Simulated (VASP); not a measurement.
# Si2W (I4/mmm) in VASP: further runs

Si2W is run at these levels: PBEsol; tasks: single point.

Program: VASP 6.6.1. These are calculated values, not measurements. Logs are shortened: lines on timing, memory, paths and dates and some standing lists are left out, and cuts for length are marked.

## 1. The cell of the first run

The structure is tetragonal, space group I4/mmm (No. 139). Conventional cell: a = 3.215 Å, b = 3.215 Å, c = 7.802 Å, α = 90.00°, β = 90.00°, γ = 90.00°. Si (site symmetry 4mm) has 9 Si at 2.57 to 3.21 Å and 5 W at 2.61 Å within 3.4 Å. Within 3.4 Å of W (site symmetry 4/mmm) lie 10 Si at 2.61 Å and 4 W at 3.21 Å.

## 2. Single point, PBEsol

Contents of INCAR:

```
SYSTEM = Si2W
PREC = Accurate
ENCUT = 500
EDIFF = 1E-6
ISMEAR = 0
SIGMA = 0.1
LREAL = .FALSE.
LASPH = .TRUE.
NELM = 120
ALGO = Normal
ISIF = 2
LWAVE = .FALSE.
LCHARG = .FALSE.
GGA = PS
NBANDS = 18
GGA_COMPAT = .FALSE.
```

Contents of KPOINTS:

```
Automatic mesh
0
G
  8 8 8
  0 0 0
```

Contents of POSCAR:

```
Si2W
1.0
   -1.6073666700      1.6073666700      3.9010319200
    1.6073666700     -1.6073666700      3.9010319200
    1.6073666700      1.6073666700     -3.9010319200
Si W
2 1
Direct
    0.3349898400      0.3349898400      0.0000000000
    0.6650101600      0.6650101600      0.0000000000
    0.0000000000      0.0000000000      0.0000000000
```

Potentials or basis: VASP PAW PBE potentials, release 64 (Si, W_sv).

The run is started by

```console
cat potpaw_PBE.64/Si/POTCAR potpaw_PBE.64/W_sv/POTCAR > POTCAR
mpirun -np 1 vasp_std > vasp.out
```

OUTCAR:

```text
SYSTEM = Si2W
   PREC = Accurate
   ENCUT = 500
   EDIFF = 1E-6
   ISMEAR = 0
   LREAL = .FALSE.
   LASPH = .TRUE.
   NELM = 120
   ISIF = 2
   GGA = PS

 ion  position               nearest neighbor table
   1  0.335  0.335  0.000-   2 2.57   3 2.61   3 2.61   3 2.61   3 2.61   3 2.61   2 2.63   2 2.63
                             2 2.63   2 2.63
   2  0.665  0.665  0.000-   1 2.57   3 2.61   3 2.61   3 2.61   3 2.61   3 2.61   1 2.63   1 2.63
                             1 2.63   1 2.63
   3  0.000  0.000  0.000-   2 2.61   2 2.61   2 2.61   1 2.61   2 2.61   1 2.61   1 2.61   1 2.61
                             1 2.61   2 2.61

  LATTYP: Found a body centered tetragonal cell.
 ALAT       =     3.2147333400
 C/A-ratio  =     2.4269707670

  Lattice vectors:

 A1 = (  -1.6073666700,   1.6073666700,   3.9010319200)
 A2 = (   1.6073666700,  -1.6073666700,   3.9010319200)
 A3 = (   1.6073666700,   1.6073666700,  -3.9010319200)

Analysis of symmetry for initial positions (statically):
=====================================================================
 Subroutine PRICEL returns:
 Original cell was already a primitive cell.

 Routine SETGRP: Setting up the symmetry group for a
 body centered tetragonal supercell.

 Subroutine GETGRP returns: Found 16 space group operations
 (whereof 16 operations were pure point group operations)
 out of a pool of 16 trial point group operations.

The static configuration has the point symmetry D_4h.

Analysis of symmetry for dynamics (positions and initial velocities):
=====================================================================
 Subroutine PRICEL returns:
 Original cell was already a primitive cell.

 Routine SETGRP: Setting up the symmetry group for a
 body centered tetragonal supercell.

 Subroutine GETGRP returns: Found 16 space group operations
 (whereof 16 operations were pure point group operations)
 out of a pool of 16 trial point group operations.

The dynamic configuration has the point symmetry D_4h.

 Subroutine INISYM returns: Found 16 space group operations
 (whereof 16 operations are pure point group operations),
 and found     1 'primitive' translations

----------------------------------------------------------------------------------------

                                     Primitive cell

  volume of cell :      40.3153

  direct lattice vectors                    reciprocal lattice vectors
    -1.607366670  1.607366670  3.901031920     0.000000000  0.311067791  0.128171215
[... 90 lines left out ...]
   EDIFFG = 0.1E-04   stopping-criterion for IOM
   NSW    =      0    number of steps for IOM
   IBRION =     -1    ionic relax: 0-MD 1-quasi-New 2-CG
   NFREE  =      0    steps in history (QN), initial steepest desc. (CG)
   ISIF   =      2    stress and relaxation
   ISYM   =      2    0-nonsym 1-usesym 2-fastsym
   POTIM  = 0.5000    time-step for ionic-motion
   TEBEG  =    0.0;   TEEND  =   0.0 temperature during run
   PSTRESS=    0.0 pullay stress
   NELECT =      22.0000    total number of electrons
   NUPDOWN=      -1.0000    fix difference up-down
   EMIN   =  10.00;   EMAX   =-10.00  energy-range for DOS
   EFERMI =   0.00;   METHOD = LEGACY
   ISMEAR =     0;   SIGMA  =   0.10  broadening in eV -4-tet -1-fermi 0-gaus
   EFERMI_NEDOS =   21; number of points for ismear=-14 and -15
   IALGO  =     38    algorithm
   IMIX   =      4    mixing-type and parameters
     AMIX     =   0.40;   BMIX     =  1.00
     AMIX_MAG =   1.60;   BMIX_MAG =  1.00
  volume/ion in A,a.u.               =      13.44        90.69
  Fermi-wavevector in a.u.,A,eV,Ry     =   1.337804  2.528084 24.350624  1.789720
  Thomas-Fermi vector in A             =   2.466324
   LORBIT       =      0    0 simple, 1 ext, 2 COOP (PROOUT), +10 PAW based schemes
   GGA     = PS    functional components
   LHFCALC =     F    Hartree Fock is set to
   AEXX    =    0.0000 exact exchange contribution
   IVDW    =     0    specifies the selected vdW correction
   LEPSILON=     F    determine dielectric tensor
   LRPA    =     F    only Hartree local field effects (RPA)
 non-spin polarized calculation
 Gauss-broadening in eV      SIGMA  =   0.10
  energy-cutoff  :      500.00
  volume of cell :       40.32
 maximum number of plane-waves:      1046
 NGX is ok and might be reduce to    36

 number of electron      21.9999999 magnetization

 Free energy of the ion-electron system (eV)
  ---------------------------------------------------
  ext. energy  EPLUGINS =         0.00000000
  ---------------------------------------------------
  free energy    TOTEN  =       -26.64016075 eV

  energy without entropy =      -26.63894473  energy(sigma->0) =      -26.63955274

 E-fermi :  11.7791     XC(G=0): -12.6195

 val. band max:       11.6506986523   @ k =  -0.2500  -0.3750   0.2500
 cond. band min:      11.8101773762   @ k =  -0.3750   0.5000   0.3750
 fundamental gap:      0.1594787239
 Fermi energy:        11.7791032894

 k-point     1 :       0.0000    0.0000    0.0000
  band No.  band energies     occupation
      1     -61.8912      2.00000
      2     -26.1608      2.00000
      3     -26.1379      2.00000
      4     -26.1379      2.00000
      5      -2.1916      2.00000
      6       5.0242      2.00000
[... 481 lines left out ...]
      5       2.2342      2.00000
      6       2.7465      2.00000
[... 10 lines left out ...]
     17      18.9026      0.00000
     18      20.3539      0.00000

 [... further k-points ...]

------------------------ aborting loop because EDIFF is reached ----------------------------------------

  FORCE on cell =-STRESS in cart. coord.  units (eV):
  Direction    XX          YY          ZZ          XY          YZ          ZX
  --------------------------------------------------------------------------------------
  -------------------------------------------------------------------------------------
  Total       -0.3664639     -0.3664639      0.0811846      0.0000000     -0.0000000     -0.0000000
  in kB      -14.5637219    -14.5637219      3.2263745      0.0000000     -0.0000000     -0.0000000
  external PRESSURE =      -8.6336898 kB  Pullay stress =       0.0000000 kB

 VOLUME and BASIS-vectors are now :
 -----------------------------------------------------------------------------
  energy-cutoff  :      500.00
  volume of cell :       40.32
      direct lattice vectors                 reciprocal lattice vectors
    -1.607366670  1.607366670  3.901031920     0.000000000  0.311067791  0.128171215
     1.607366670 -1.607366670  3.901031920     0.311067791  0.000000000  0.128171215
     1.607366670  1.607366670 -3.901031920     0.311067791  0.311067791  0.000000000

 POSITION                                       TOTAL-FORCE (eV/Angst)
 -----------------------------------------------------------------------------------
      0.00000      0.00000      2.61361        -0.000000     -0.000000     -0.032504
      0.00000      0.00000      5.18845         0.000000      0.000000      0.032504
      0.00000      0.00000      0.00000         0.000000      0.000000      0.000000
 -----------------------------------------------------------------------------------
    total drift:                               -0.000000      0.000000      0.000000

  FREE ENERGIE OF THE ION-ELECTRON SYSTEM (eV)
  ---------------------------------------------------
  free  energy   TOTEN  =       -26.6401607522 eV

  energy  without entropy=      -26.6389447291  energy(sigma->0) =      -26.63955274
```

OSZICAR:

```text
N       E                     dE             d eps       ncg     rms          rms(c)
DAV:   1     0.127129472703E+03    0.12713E+03   -0.10621E+04  2124   0.120E+03
DAV:   2    -0.227843458009E+02   -0.14991E+03   -0.14636E+03  2398   0.316E+02
DAV:   3    -0.274720268231E+02   -0.46877E+01   -0.46119E+01  2642   0.498E+01
DAV:   4    -0.275202063746E+02   -0.48180E-01   -0.47907E-01  2562   0.497E+00
DAV:   5    -0.275206429762E+02   -0.43660E-03   -0.43658E-03  2520   0.537E-01    0.262E+01
DAV:   6    -0.267620850560E+02    0.75856E+00   -0.32453E+00  2278   0.129E+01    0.920E+00
DAV:   7    -0.266659745856E+02    0.96110E-01   -0.22073E-01  2286   0.265E+00    0.461E+00
DAV:   8    -0.266408326276E+02    0.25142E-01   -0.45340E-02  2416   0.161E+00    0.321E-01
DAV:   9    -0.266403132401E+02    0.51939E-03   -0.10011E-03  2414   0.257E-01    0.189E-01
DAV:  10    -0.266401660162E+02    0.14722E-03   -0.25895E-04  2552   0.140E-01    0.416E-02
DAV:  11    -0.266401605680E+02    0.54482E-05   -0.30844E-05  2434   0.403E-02    0.182E-02
DAV:  12    -0.266401607522E+02   -0.18419E-06   -0.12986E-06  1636   0.748E-03
   1 F= -.26640161E+02 E0= -.26639553E+02  d E =-.121602E-02
```

stdout:

```text
POSCAR found type information on POSCAR SiW
 POSCAR found :  2 types and       3 ions
 scaLAPACK will be used
 -----------------------------------------------------------------------------
|                                                                             |
|                                                                             |
|     You enforced a specific xc type in the INCAR file but a different       |
|     I HOPE YOU KNOW WHAT YOU ARE DOING!                                     |
|                                                                             |
 -----------------------------------------------------------------------------

 LDA part: xc-table for (Slater+PW92), standard interpolation
 POSCAR, INCAR and KPOINTS ok, starting setup
 FFT: planning ... GRIDC
 FFT: planning ... GRID_SOFT
 FFT: planning ... GRID
 WAVECAR not read
 entering main loop
```

Run time: 63 s. Hardware: 1 thread of Intel Xeon (Emerald Rapids), shared host; peak memory 0.22 GiB.

Results:

* Free energy: -26.6402 eV
* Pressure: -0.9 GPa
* Largest force: 0.033 eV/Å
* Band gap on the k mesh: zero (bands 11 and 12 overlap by 1.18 eV)

Forces in eV/Å, atoms in the order of the input:
```
Si   0.000  0.000 -0.033
Si   0.000  0.000  0.033
W    0.000  0.000  0.000
```

Stress tensor (GPa, compression positive):
```
-1.46  0.00  0.00
 0.00 -1.46  0.00
 0.00  0.00  0.32
```

Caveat: the PAW data sets were made with another functional, which shifts forces and pressure a little; spin-orbit coupling is left out, which moves the levels of the heavy elements.

## 3. Single point, PBEsol

This run uses another cell than the first one, of 13.36 Å³/atom.

Contents of INCAR:

```
SYSTEM = Si2W
PREC = Accurate ; ENCUT = 500
EDIFF = 1E-6 ; ISMEAR = 0
SIGMA = 0.1 ; LREAL = .False.
LASPH = .True. ; NELM = 120
ALGO = Normal ; ISIF = 2
LWAVE = .False. ; LCHARG = .False.
GGA = PS ; NBANDS = 18
GGA_COMPAT = .False.
```

Contents of KPOINTS:

```
regular mesh
0
Gamma
  18 18 18
  0 0 0
```

Contents of POSCAR:

```
Si2W
1.0
   -1.6014331090      1.6014331090      3.9081615008
    1.6014331090     -1.6014331090      3.9081615008
    1.6014331090      1.6014331090     -3.9081615008
Si W
2 1
Direct
    0.3345098644      0.3345098644      0.0000000000
    0.6654901356      0.6654901356      0.0000000000
    0.0000000000      0.0000000000      0.0000000000
```

Potentials or basis: VASP PAW PBE potentials, release 64 (Si, W_sv).

The run is started by

```console
cat potpaw_PBE.64/Si/POTCAR potpaw_PBE.64/W_sv/POTCAR > POTCAR
mpirun -np 1 vasp_std > vasp.out
```

OUTCAR:

```text
SYSTEM = Si2W
   PREC = Accurate
   ENCUT = 500
   EDIFF = 1E-6
   ISMEAR = 0
   LREAL = .False.
   LASPH = .True.
   NELM = 120
   ISIF = 2
   GGA = PS

 ion  position               nearest neighbor table
   1  0.335  0.335  0.000-   2 2.59   3 2.61   3 2.61   3 2.61   3 2.61   3 2.61   2 2.62   2 2.62
                             2 2.62   2 2.62
   2  0.665  0.665  0.000-   1 2.59   3 2.61   3 2.61   3 2.61   3 2.61   3 2.61   1 2.62   1 2.62
                             1 2.62   1 2.62
   3  0.000  0.000  0.000-   2 2.61   2 2.61   2 2.61   1 2.61   2 2.61   1 2.61   1 2.61   1 2.61
                             1 2.61   2 2.61

[... 704 lines left out ...]
  --------------------------------------------------------------------------------------
  -------------------------------------------------------------------------------------
  Total        0.0671325      0.0671325      0.0527371      0.0000000      0.0000000     -0.0000000
  in kB        2.6828298      2.6828298      2.1075434      0.0000000      0.0000000     -0.0000000
  external PRESSURE =       2.4910677 kB  Pullay stress =       0.0000000 kB

 VOLUME and BASIS-vectors are now :
 -----------------------------------------------------------------------------
  energy-cutoff  :      500.00
  volume of cell :       40.09
      direct lattice vectors                 reciprocal lattice vectors
    -1.601433109  1.601433109  3.908161501     0.000000000  0.312220346  0.127937395
     1.601433109 -1.601433109  3.908161501     0.312220346  0.000000000  0.127937395
     1.601433109  1.601433109 -3.908161501     0.312220346  0.312220346  0.000000000

 POSITION                                       TOTAL-FORCE (eV/Angst)
 -----------------------------------------------------------------------------------
      0.00000      0.00000      2.61464         0.000000      0.000000     -0.002356
      0.00000      0.00000      5.20169        -0.000000     -0.000000      0.002356
      0.00000      0.00000      0.00000         0.000000      0.000000      0.000000
 -----------------------------------------------------------------------------------
    total drift:                                0.000000     -0.000000     -0.000000

  FREE ENERGIE OF THE ION-ELECTRON SYSTEM (eV)
  ---------------------------------------------------
  free  energy   TOTEN  =       -26.6407908310 eV

  energy  without entropy=      -26.6399020525  energy(sigma->0) =      -26.64034644
```

OSZICAR:

```text
N       E                     dE             d eps       ncg     rms          rms(c)
DAV:   1     0.126701388305E+03    0.12670E+03   -0.10617E+04 17280   0.120E+03
DAV:   2    -0.231068527299E+02   -0.14981E+03   -0.14613E+03 19940   0.317E+02
DAV:   3    -0.274784438295E+02   -0.43716E+01   -0.43175E+01 21474   0.488E+01
DAV:   4    -0.275156215726E+02   -0.37178E-01   -0.37137E-01 20452   0.475E+00
DAV:   5    -0.275160106630E+02   -0.38909E-03   -0.38907E-03 20556   0.517E-01    0.264E+01
DAV:   6    -0.267620797638E+02    0.75393E+00   -0.31879E+00 18600   0.128E+01    0.935E+00
DAV:   7    -0.266660000851E+02    0.96080E-01   -0.21427E-01 18498   0.261E+00    0.458E+00
DAV:   8    -0.266414957015E+02    0.24504E-01   -0.43886E-02 19706   0.158E+00    0.321E-01
DAV:   9    -0.266409449291E+02    0.55077E-03   -0.10028E-03 19818   0.256E-01    0.188E-01
DAV:  10    -0.266407956378E+02    0.14929E-03   -0.26083E-04 20684   0.139E-01    0.442E-02
DAV:  11    -0.266407905907E+02    0.50471E-05   -0.31352E-05 19716   0.400E-02    0.182E-02
DAV:  12    -0.266407908310E+02   -0.24032E-06   -0.12461E-06 13014   0.749E-03
   1 F= -.26640791E+02 E0= -.26640346E+02  d E =-.888779E-03
```

stdout:

```text
POSCAR found type information on POSCAR SiW
 POSCAR found :  2 types and       3 ions
 scaLAPACK will be used
 -----------------------------------------------------------------------------
|                                                                             |
|                                                                             |
|     You enforced a specific xc type in the INCAR file but a different       |
|     I HOPE YOU KNOW WHAT YOU ARE DOING!                                     |
|                                                                             |
 -----------------------------------------------------------------------------

 LDA part: xc-table for (Slater+PW92), standard interpolation
 POSCAR, INCAR and KPOINTS ok, starting setup
 FFT: planning ... GRIDC
 FFT: planning ... GRID_SOFT
 FFT: planning ... GRID
 WAVECAR not read
 entering main loop
```

Run time: 7.7 min. Hardware: 1 thread of Intel Xeon (Emerald Rapids), shared host; peak memory 0.45 GiB.

Results:

```
Free energy            : -26.6408 eV
Pressure               : 0.2 GPa
Band gap on the k mesh : zero (bands 11 and 12 overlap by 1.30 eV)
```

Forces on the atoms (eV/Å):
```
Si   0.000  0.000 -0.002
Si   0.000  0.000  0.002
W    0.000  0.000  0.000
```

Caveat: the PAW data sets were made with another functional, which shifts forces and pressure a little; spin-orbit coupling is left out, which moves the levels of the heavy elements.

The gap in the log of VASP goes by the Fermi energy; the results here count the filled bands.